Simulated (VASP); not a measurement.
The system is AgAu3.

```
Ag Au
1.0
     5.77822    0.00000    0.00000
    -2.88911    5.00408    0.00000
     0.00000    0.00000    4.86300
Ag Au
2 6
Direct
  0.66667 0.33333 0.25000
  0.33333 0.66667 0.75000
  0.33453 0.16727 0.75000
  0.83273 0.16727 0.75000
  0.83273 0.66547 0.75000
  0.66547 0.83273 0.25000
  0.16727 0.83273 0.25000
  0.16727 0.33453 0.25000
```

Base run:

```yaml
Program: VASP 6.6.1
Functional: LDA
Potentials_or_basis: VASP PAW LDA potentials, release 64 (Ag, Au)
Cutoff: 500 eV
k_mesh: 9 × 9 × 8
Occupations: gaussian, width 0.05 eV
Spin: no spin polarisation
```

Its results: band gap on the k mesh zero (bands 44 and 45 overlap by 3.85 eV); pressure -9.4 GPa; largest force 0.051 eV/Å.

The run is repeated on the same cell with these changes: functional from LDA to PBEsol; potentials or basis from VASP PAW LDA potentials, release 64 (Ag, Au) to VASP PAW PBE potentials, release 64 (Ag, Au). What comes out?

Band gap on the k mesh zero (bands 44 and 45 overlap by 3.84 eV); pressure -5.5 GPa; largest force 0.059 eV/Å.

Caveats: the cell stands under tension; spin-orbit coupling is left out, which moves the levels of the heavy elements; the PAW data sets were made with another functional, which shifts forces and pressure a little (at least some runs).

Wall-clock times with 8 atoms in the input: PBEsol single point, 6.4 min; LDA single point, 7 min. They ran on one MPI rank of virtual AMD Turin. Launch command: `mpirun -np 1 vasp_std > vasp.out`. This isn't a like-for-like benchmark. The hosts were shared with other jobs, which can slow a run.
